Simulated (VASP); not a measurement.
Here is a VASP 6.6.1 calculation.

File INCAR:

```
SYSTEM = NaHF2
PREC     = Accurate       ! precision mode
ENCUT    = 520            ! plane-wave cutoff, eV
EDIFF    = 1E-6           ! SCF threshold, eV
ISMEAR   = -1             ! smearing method
SIGMA    = 0.03           ! smearing width, eV
LREAL    = .FALSE.        ! projectors in reciprocal space
LASPH    = .TRUE.         ! aspherical terms in the spheres
NELM     = 100            ! most SCF steps
ALGO     = Normal         ! electronic algorithm
ISIF     = 2              ! what is computed and relaxed
LWAVE    = .FALSE.        ! write WAVECAR
LCHARG   = .FALSE.        ! write CHGCAR
GGA      = CA             ! functional
NBANDS   = 19             ! bands
```

File KPOINTS:

```
regular mesh
0
G
  7 7 7
  0 0 0
```

File POSCAR:

```
NaHF2
1.0
    1.6972920983      0.9799320498      4.5708320076
   -1.6972920983      0.9799320498      4.5708320076
    0.0000000000     -1.9598640997      4.5708320076
Na H F
1 1 2
Direct
    0.0000000000      0.0000000000      0.0000000000
    0.4979270295      0.4979270295      0.4979270295
    0.5849917905      0.5849917905      0.5849917905
    0.4170811800      0.4170811800      0.4170811800
```

Potentials or basis: VASP PAW LDA potentials, release 64 (Na_pv, H, F).

Launch:

```console
$ cat potpaw_LDA.64/Na_pv/POTCAR potpaw_LDA.64/H/POTCAR potpaw_LDA.64/F/POTCAR > POTCAR
$ mpirun -np 1 vasp_std > vasp.out
```

(1) Predict the band gap on the k mesh.

(2) Predict the pressure.

Answers

(1) 6.67 eV (least direct gap 6.85 eV).

(2) -2.0 GPa.

Caveat: the cell differs from its parent crystal (shortest bond scaled by 1.05).

The LDA single point behind this (4 atoms in its input) took 46 s (wall time) on one MPI rank of Intel Xeon Platinum 8488C (Sapphire Rapids). The host was shared with other jobs, which can slow a run.
